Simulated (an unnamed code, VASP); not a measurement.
**MoS2: VASP beside the unnamed code**

```xyz
3
Lattice="1.5674 0.9049 5.9524 -1.5674 0.9049 5.9524 0.0000 -1.8099 5.9524" Properties=species:S:1:pos:R:3 pbc="T T T"
Mo    0.0000    0.0000    0.0000
S     0.0000    0.0000   13.5068
S     0.0000    0.0000    4.3504
```

Alike in both runs: functional PBE; dispersion D3(BJ); k mesh 12 × 12 × 12; occupations gaussian, width 0.1 eV; no spin polarisation.

The unnamed code relaxed the structure, and its values are those at the end. VASP's run is a single point on that final structure, the one shown.

```csv
,VASP,unnamed code
version,VASP 6.6.1,unnamed code
potentials or method,"VASP PAW PBE potentials, release 64 (Mo_sv, S)","scalar-relativistic, plane waves, PAW"
plane-wave cutoff (eV),520,420
valence electrons in the cell,26,26
```

VASP gave:

| Item | Value |
| --- | --- |
| gap on the k mesh at the Fermi level (eV) | none |
| pressure (GPa) | -0.1 |
| rms of the force components (eV/Å) | 0.005 |

Q: What did the unnamed code give for the same quantities?

A: gap on the k mesh at the Fermi level (eV): none; pressure (GPa): 0.0; rms of the force components (eV/Å): 0.001.

A gap of «none» marks a metal or a gap that the smearing closes.

Time and hardware:

|  | VASP | unnamed code |
| --- | --- | --- |
| wall time | not given | 22 s |
| run on | 1 core | 2 threads |
| processor | Intel Xeon 8259CL | Arm Neoverse V1 |
| launch command | `mpirun -np 1 vasp_std > vasp.out` | `dft run input.yaml --threads 2 --pin off --max-ram 5120MiB --backend cpu --events-out ev --progress --plain --runs-dir out` |

Each time is that of a single run on a shared host, so it is rough. The unnamed code's time covers its whole relaxation, of 4 steps. The unnamed code was a development build.
